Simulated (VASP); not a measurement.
# Ni (Fm-3m) in VASP: a series of runs, part 2 of 2

VASP 6.6.1. Earlier steps stand in the parts before.

### 4 Single point, r2SCAN

File POSCAR:

```
Ni
1.0
    0.0000000000      1.7330608651      1.7330608651
    1.7330608651      0.0000000000      1.7330608651
    1.7330608651      1.7330608651      0.0000000000
Ni
1
Direct
    0.0000000000      0.0000000000      0.0000000000
```

File INCAR.step1:

```
SYSTEM = Ni
PREC = Accurate ; ENCUT = 520
ISMEAR = -1 ; SIGMA = 0.1
LREAL = .FALSE. ; LASPH = .TRUE.
NELM = 60 ; NBANDS = 11
GGA = PE ; ALGO = Normal
EDIFF = 1E-4 ; LWAVE = .TRUE.
LCHARG = .FALSE.
```

File INCAR.step2:

```
SYSTEM = Ni
PREC = Accurate ; ENCUT = 520
EDIFF = 1E-6 ; ISMEAR = -1
SIGMA = 0.1 ; LREAL = .FALSE.
LASPH = .TRUE. ; NELM = 60
ALGO = Normal ; ISIF = 2
LWAVE = .FALSE. ; LCHARG = .FALSE.
METAGGA = R2SCAN ; LMIXTAU = .TRUE.
NBANDS = 11 ; ISTART = 1
```

File KPOINTS:

```
Automatic mesh
0
G
  16 16 16
  0 0 0
```

Potentials or basis: VASP PAW PBE potentials, release 64 (Ni).

Launch:

```sh
$ cat potpaw_PBE.64/Ni/POTCAR > POTCAR
$ cp INCAR.step1 INCAR
$ mpirun -np 1 vasp_std > vasp.out
$ cp INCAR.step2 INCAR
$ mpirun -np 1 vasp_std > vasp.out
```

OUTCAR:

```text
SYSTEM = Ni
   PREC = Accurate
   ENCUT = 520
   EDIFF = 1E-6
   ISMEAR = -1
   LREAL = .FALSE.
   LASPH = .TRUE.
   NELM = 60
   ISIF = 2
   METAGGA = R2SCAN
   ISTART = 1

 ion  position               nearest neighbor table
   1  0.000  0.000  0.000-

  LATTYP: Found a face centered cubic cell.
 ALAT       =     3.4661217302

  Lattice vectors:

 A1 = (   0.0000000000,   1.7330608651,   1.7330608651)
 A2 = (   1.7330608651,   0.0000000000,   1.7330608651)
 A3 = (   1.7330608651,   1.7330608651,   0.0000000000)

Analysis of symmetry for initial positions (statically):
=====================================================================
 Subroutine PRICEL returns:
 Original cell was already a primitive cell.

 Routine SETGRP: Setting up the symmetry group for a
 face centered cubic supercell.

 Subroutine GETGRP returns: Found 48 space group operations
 (whereof 48 operations were pure point group operations)
 out of a pool of 48 trial point group operations.

The static configuration has the point symmetry O_h .

Analysis of symmetry for dynamics (positions and initial velocities):
=====================================================================
 Subroutine PRICEL returns:
 Original cell was already a primitive cell.

 Routine SETGRP: Setting up the symmetry group for a
 face centered cubic supercell.

 Subroutine GETGRP returns: Found 48 space group operations
 (whereof 48 operations were pure point group operations)
 out of a pool of 48 trial point group operations.

The dynamic configuration has the point symmetry O_h .

 Subroutine INISYM returns: Found 48 space group operations
 (whereof 48 operations are pure point group operations),
 and found     1 'primitive' translations

----------------------------------------------------------------------------------------

                                     Primitive cell

  volume of cell :      10.4105

[... 111 lines left out ...]
   METAGGA = R2SCAN    functional components
   LHFCALC =     F    Hartree Fock is set to
   AEXX    =    0.0000 exact exchange contribution
   IVDW    =     0    specifies the selected vdW correction
   LEPSILON=     F    determine dielectric tensor
   LRPA    =     F    only Hartree local field effects (RPA)
 non-spin polarized calculation
  energy-cutoff  :      520.00
  volume of cell :       10.41
 maximum number of plane-waves:       293
   NGX =  9   NGY =  9   NGZ =  9

 number of electron       9.9999995 magnetization

 Free energy of the ion-electron system (eV)
  ---------------------------------------------------
  ext. energy  EPLUGINS =         0.00000000
  ---------------------------------------------------
  free energy    TOTEN  =       -11.87221199 eV

  energy without entropy =      -11.78788074  energy(sigma->0) =      -11.83004637

 E-fermi :   9.6224     XC(G=0): -14.6588

 val. band max:        9.6201271840   @ k =  -0.3125   0.3750   0.1875
 cond. band min:       9.6229532355   @ k =   0.4375   0.3750   0.0000
 fundamental gap:      0.0028260515
 Fermi energy:         9.6224096157

 k-point     1 :       0.0000    0.0000    0.0000
  band No.  band energies     occupation
      1       0.1293      2.00000
      2       7.6066      2.00000
      3       7.6066      2.00000
      4       7.6066      2.00000
      5       8.7252      1.99975
      6       8.7252      1.99975
      7      34.7582      0.00000
      8      39.4321      0.00000
      9      39.4321      0.00000
     10      39.4323      0.00000
     11      42.3363      0.00000
[... 309 lines left out ...]
 k-point    24 :      -0.0625    0.0625    0.0000
  band No.  band energies     occupation
      1       0.5641      2.00000
      2       7.4746      2.00000
      3       7.6997      2.00000
      4       7.7167      2.00000
      5       8.6309      1.99990
      6       8.7432      1.99970
      7      33.4664      0.00000
      8      35.5651      0.00000
      9      37.9778      0.00000
     10      40.0217      0.00000
     11      42.6042      0.00000

 [... further k-points ...]

------------------------ aborting loop because EDIFF is reached ----------------------------------------

  FORCE on cell =-STRESS in cart. coord.  units (eV):
  Direction    XX          YY          ZZ          XY          YZ          ZX
  --------------------------------------------------------------------------------------
  -------------------------------------------------------------------------------------
  Total        0.0504388      0.0504388      0.0504388      0.0000000      0.0000000      0.0000000
  in kB        7.7625467      7.7625467      7.7625467      0.0000000      0.0000000      0.0000000
  external PRESSURE =       7.7625467 kB  Pullay stress =       0.0000000 kB

 VOLUME and BASIS-vectors are now :
 -----------------------------------------------------------------------------
  energy-cutoff  :      520.00
  volume of cell :       10.41
      direct lattice vectors                 reciprocal lattice vectors
     0.000000000  1.733060865  1.733060865    -0.288506890  0.288506890  0.288506890
     1.733060865  0.000000000  1.733060865     0.288506890 -0.288506890  0.288506890
     1.733060865  1.733060865  0.000000000     0.288506890  0.288506890 -0.288506890

 POSITION                                       TOTAL-FORCE (eV/Angst)
 -----------------------------------------------------------------------------------
      0.00000      0.00000      0.00000         0.000000      0.000000      0.000000
 -----------------------------------------------------------------------------------
    total drift:                                0.000000     -0.000000      0.000000

  FREE ENERGIE OF THE ION-ELECTRON SYSTEM (eV)
  ---------------------------------------------------
  free  energy   TOTEN  =       -11.8722119946 eV

  energy  without entropy=      -11.7878807414  energy(sigma->0) =      -11.83004637
```

OSZICAR.step1:

```text
N       E                     dE             d eps       ncg     rms          rms(c)
DAV:   1     0.279914798781E+02    0.27991E+02   -0.49559E+03  3276   0.126E+03
DAV:   2    -0.560299640204E+01   -0.33594E+02   -0.31876E+02  3291   0.171E+02
DAV:   3    -0.649017101824E+01   -0.88717E+00   -0.87991E+00  3585   0.322E+01
DAV:   4    -0.649766365285E+01   -0.74926E-02   -0.74904E-02  3551   0.266E+00
DAV:   5    -0.649782328250E+01   -0.15963E-03   -0.15963E-03  3615   0.366E-01    0.101E+01
DAV:   6    -0.576822662472E+01    0.72960E+00   -0.14300E+01  3867   0.535E+01    0.559E+00
DAV:   7    -0.547251333304E+01    0.29571E+00   -0.24084E+00  3823   0.204E+01    0.190E+00
DAV:   8    -0.545361714094E+01    0.18896E-01   -0.29597E-02  4545   0.174E+00    0.503E-01
DAV:   9    -0.545187568969E+01    0.17415E-02   -0.17125E-03  4649   0.283E-01    0.708E-02
DAV:  10    -0.545189195795E+01   -0.16268E-04   -0.16449E-05  1874   0.412E-02
   1 F= -.54518920E+01 E0= -.54081227E+01  d E =-.875385E-01
```

Wall time 37 s (1 thread of AMD EPYC 9R45 (Zen 5), shared host); peak memory 0.1 GiB.

What came out:

```
Free energy            : -11.8722 eV
Pressure               : 0.8 GPa
Band gap on the k mesh : zero (band 5 reaches 9.81 eV, above the bottom of band 6 at 8.68 eV)
```

Levels at points of the mesh, in eV from the Fermi level:
| k point | band 2 | band 3 | band 4 | band 5 | band 6 | band 7 | band 8 | band 9 |
| --- | --- | --- | --- | --- | --- | --- | --- | --- |
| (0.00, 0.00, 0.00) | -2.02 | -2.02 | -2.02 | -0.90 | -0.90 | 25.14 | 29.81 | 29.81 |
| (0.50, 0.00, 0.00) | -2.11 | -2.11 | -0.25 | -0.05 | -0.05 | 6.67 | 23.61 | 26.91 |
| (0.50, 0.50, 0.00) | -4.06 | -0.12 | 0.19 | 0.19 | 2.75 | 10.28 | 16.21 | 16.21 |

Caveat: the PAW data sets were made with another functional, which shifts forces and pressure a little; the run has no spin polarisation. Spin polarisation is off, so any magnetic state and its effect on volume and gap are missing.

### 5 Single point, r2SCAN

POSCAR is that of step 4.

File INCAR.step1:

```
SYSTEM = Ni
PREC = Accurate
ENCUT = 520
ISMEAR = -1
SIGMA = 0.1
LREAL = .False.
LASPH = .True.
NELM = 80
NBANDS = 11
GGA = PE
ALGO = Normal
EDIFF = 1E-4
LWAVE = .True.
LCHARG = .False.
```

File INCAR.step2:

```
SYSTEM = Ni
PREC = Accurate
ENCUT = 520
EDIFF = 1E-7
ISMEAR = -1
SIGMA = 0.1
LREAL = .False.
LASPH = .True.
NELM = 80
ALGO = Normal
ISIF = 2
LWAVE = .False.
LCHARG = .True.
METAGGA = R2SCAN
LMIXTAU = .True.
LELF = .True.
LVHAR = .True.
NBANDS = 11
ISTART = 1
```

File KPOINTS:

```
Automatic mesh
0
Gamma
  22 22 22
  0 0 0
```

Potentials or basis: VASP PAW PBE potentials, release 64 (Ni).

Launch:

```sh
$ cat potpaw_PBE.64/Ni/POTCAR > POTCAR
$ cp INCAR.step1 INCAR
$ mpirun -np 1 vasp_std > vasp.out
$ cp INCAR.step2 INCAR
$ mpirun -np 1 vasp_std > vasp.out
```

OUTCAR:

```text
SYSTEM = Ni
   PREC = Accurate
   ENCUT = 520
   EDIFF = 1E-7
   ISMEAR = -1
   LREAL = .False.
   LASPH = .True.
   NELM = 80
   ISIF = 2
   METAGGA = R2SCAN
   ISTART = 1

 ion  position               nearest neighbor table
   1  0.000  0.000  0.000-

  LATTYP: Found a face centered cubic cell.
 ALAT       =     3.4661217302

  Lattice vectors:

 A1 = (   0.0000000000,   1.7330608651,   1.7330608651)
 A2 = (   1.7330608651,   0.0000000000,   1.7330608651)
 A3 = (   1.7330608651,   1.7330608651,   0.0000000000)
[... 504 lines left out ...]
      2       7.4753      2.00000
      3       7.5459      2.00000
      4       8.7729      1.99959
      5       9.5339      1.41600
      6      10.1179      0.01400
      7      16.5473      0.00000
      8      32.7945      0.00000
      9      35.5025      0.00000
     10      36.2069      0.00000
     11      39.6632      0.00000

 [... further k-points ...]
[... 5 lines left out ...]
  --------------------------------------------------------------------------------------
  -------------------------------------------------------------------------------------
  Total        0.0445132      0.0445132      0.0445132      0.0000000     -0.0000000     -0.0000000
  in kB        6.8505937      6.8505937      6.8505937      0.0000000     -0.0000000     -0.0000000
  external PRESSURE =       6.8505937 kB  Pullay stress =       0.0000000 kB

 VOLUME and BASIS-vectors are now :
 -----------------------------------------------------------------------------
  energy-cutoff  :      520.00
  volume of cell :       10.41
      direct lattice vectors                 reciprocal lattice vectors
     0.000000000  1.733060865  1.733060865    -0.288506890  0.288506890  0.288506890
     1.733060865  0.000000000  1.733060865     0.288506890 -0.288506890  0.288506890
     1.733060865  1.733060865  0.000000000     0.288506890  0.288506890 -0.288506890

 POSITION                                       TOTAL-FORCE (eV/Angst)
 -----------------------------------------------------------------------------------
      0.00000      0.00000      0.00000         0.000000      0.000000      0.000000
 -----------------------------------------------------------------------------------
    total drift:                                0.000000     -0.000000      0.000000

  FREE ENERGIE OF THE ION-ELECTRON SYSTEM (eV)
  ---------------------------------------------------
  free  energy   TOTEN  =       -11.8737590622 eV

  energy  without entropy=      -11.7918834527  energy(sigma->0) =      -11.83282126
```

OUTCAR.step1:

```text
SYSTEM = Ni
   PREC = Accurate
   ENCUT = 520
   ISMEAR = -1
   LREAL = .False.
   LASPH = .True.
[... 554 lines left out ...]
 -----------------------------------------------------------------------------------
      0.00000      0.00000      0.00000         0.000000      0.000000     -0.000000
 -----------------------------------------------------------------------------------
    total drift:                                0.000000     -0.000000      0.000000

  FREE ENERGIE OF THE ION-ELECTRON SYSTEM (eV)
  ---------------------------------------------------
  free  energy   TOTEN  =        -5.4532828389 eV

  energy  without entropy=       -5.3680855684  energy(sigma->0) =       -5.41068420
```

OSZICAR.step1:

```text
N       E                     dE             d eps       ncg     rms          rms(c)
DAV:   1     0.287134642130E+02    0.28713E+02   -0.50008E+03  7464   0.127E+03
DAV:   2    -0.557415883329E+01   -0.34288E+02   -0.32288E+02  7481   0.173E+02
DAV:   3    -0.648957167727E+01   -0.91541E+00   -0.90771E+00  8120   0.328E+01
DAV:   4    -0.649714558910E+01   -0.75739E-02   -0.75718E-02  8118   0.266E+00
DAV:   5    -0.649729678814E+01   -0.15120E-03   -0.15119E-03  8102   0.360E-01    0.101E+01
DAV:   6    -0.576740939104E+01    0.72989E+00   -0.14261E+01  8757   0.534E+01    0.557E+00
DAV:   7    -0.547347639897E+01    0.29393E+00   -0.23857E+00  8659   0.204E+01    0.189E+00
DAV:   8    -0.545503707049E+01    0.18439E-01   -0.27278E-02 10291   0.164E+00    0.506E-01
DAV:   9    -0.545326648398E+01    0.17706E-02   -0.20136E-03 10609   0.311E-01    0.731E-02
DAV:  10    -0.545328283887E+01   -0.16355E-04   -0.16959E-05  4277   0.456E-02
   1 F= -.54532828E+01 E0= -.54106842E+01  d E =-.851973E-01
```

It took 96 s on 1 thread of AMD EPYC 9R45 (Zen 5), shared host; peak memory 0.12 GiB.

Results:

```yaml
Free_energy: -11.8738 eV
Pressure: 0.7 GPa
Band_gap_on_the_k_mesh: zero (band 5 reaches 9.81 eV, above the bottom of band 6 at 8.68 eV)
```

Caveat: the PAW data sets were made with another functional, which shifts forces and pressure a little; the run has no spin polarisation.

### 6 The runs side by side

| k mesh | smearing | gap on the mesh (eV) | pressure (GPa) |
| --- | --- | --- | --- |
| 15 × 15 × 15 | methfessel-paxton 0.6 eV | none | 0.3 |
| 15 × 15 × 15 | methfessel-paxton 1 eV | none | 0.0 |
| 16 × 16 × 16 | fermi-dirac 0.1 eV | none | 0.8 |
| 22 × 22 × 22 | fermi-dirac 0.1 eV | none | 0.7 |

Alike in all rows: task single point; level r2SCAN; potentials or basis VASP PAW PBE potentials, release 64 (Ni); no spin polarisation; cell as given; cutoff (eV) 520.

Every run on the cell as given and a fine mesh finds a metal.

Caveats: the PAW data sets were made with another functional, which shifts forces and pressure a little; the run has no spin polarisation.

Absolute energies hang on the potentials; compare differences alone.
